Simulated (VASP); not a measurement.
A run of VASP 6.6.1:

Contents of INCAR:

```
PREC = Accurate
ENCUT = 600
EDIFF = 1E-6
ISMEAR = 0
SIGMA = 0.05
LREAL = F
LASPH = T
NELM = 120
ALGO = Normal
ISIF = 2
LWAVE = F
LCHARG = T
GGA = PE
LELF = T
LVHAR = T
NBANDS = 11
GGA_COMPAT = F
```

Contents of KPOINTS:

```
regular mesh
0
Gamma
  22 22 22
```

Contents of POSCAR:

```
Ni
1.0
    0.0000000000      1.7554322827      1.7554322827
    1.7554322827      0.0000000000      1.7554322827
    1.7554322827      1.7554322827      0.0000000000
Ni
1
Direct
    0.0000000000      0.0000000000      0.0000000000
```

Potentials or basis: VASP PAW PBE potentials, release 64 (Ni).

Command:

```sh
$ cat potpaw_PBE.64/Ni/POTCAR > POTCAR
$ mpirun -np 1 vasp_std > vasp.out
```

Hardware: 1 thread of Intel Xeon 8481C, on a shared host.

Q: Estimate the wall time of this run.

A: It took 48 s on 1 thread of Intel Xeon 8481C, on a shared host, peak memory 0.16 GiB. Counts: scf iterations 12, k points 328.
